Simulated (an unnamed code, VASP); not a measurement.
# Ir: VASP beside the unnamed code

Contents of INCAR:

```
PREC = Accurate
ENCUT = 500
EDIFF = 1E-6
ISMEAR = 0
SIGMA = 0.15
LREAL = F
LASPH = T
NELM = 120
ALGO = Normal
ISIF = 2
LWAVE = F
LCHARG = T
LELF = T
LVHAR = T
NBANDS = 14
GGA_COMPAT = F
```

Contents of KPOINTS:

```
Automatic mesh
0
Gamma
  22 22 22
```

POSCAR

```
Ir
1.0
    0.0000000000      1.9892203883      1.8414213134
    1.9892203883      0.0000000000      1.8414213134
    1.9892203883      1.9892203883      0.0000000000
Ir
1
Direct
    0.0000000000      0.0000000000      0.0000000000
```

Input for the unnamed code:

```yaml
crystal:
  lattice:
    - [0.0, 1.9892203883, 1.8414213134]
    - [1.9892203883, 0.0, 1.8414213134]
    - [1.9892203883, 1.9892203883, 0.0]
  atoms:
    - { symbol: Ir, position: [0.0, 0.0, 0.0] }
basis:
  ecutwfc: 420
kpoints:
  mp_grid: { grid: [22, 22, 22] }
hamiltonian:
  xc: lda
  pseudopotentials: { kind: paw, paw: { folder: soft_1 } }
scf:
  occupations: { method: gaussian, width: 0.15 }
output:
  forces: true
  stress: true
  eigenvalues: true
```

Alike in both runs: task single point; functional LDA; k mesh 22 × 22 × 22; occupations gaussian, width 0.15 eV; no spin polarisation.

|  | VASP | unnamed code |
| --- | --- | --- |
| version | VASP 6.6.1 | unnamed code |
| potentials or method | VASP PAW LDA potentials, release 64 (Ir_sv_GW), cutoff 500 eV | scalar-relativistic, plane waves, PAW |
| valence electrons in the cell | 17 | 17 |

The unnamed code gave:

* gap on the k mesh at the Fermi level (eV): none
* pressure (GPa): -17.1
* traceless stress, the component that is largest in VASP (GPa): 16.61

Which values does VASP return?

gap on the k mesh at the Fermi level (eV): none; pressure (GPa): -18.9; traceless stress, the component that is largest in VASP (GPa): 16.54.

LDA's correlation is that of Perdew and Zunger in VASP and of Perdew and Wang (1992) in the unnamed code. A gap of «none» marks a metal or a gap that the smearing closes.

Spin-orbit coupling is off throughout.

Run times:

- unnamed code: 8.8 s of wall time on 1 thread of an Intel Xeon Platinum 8223CL (Skylake/Cascade Lake), started by `dft run input.yaml --threads 1 --pin off --max-ram 2048MiB --backend cpu --events-out ev --progress --plain --runs-dir out`.

Each run was timed once on a shared host, so it is rough. A run may also have computed things that aren't shown. The unnamed code was a development build.
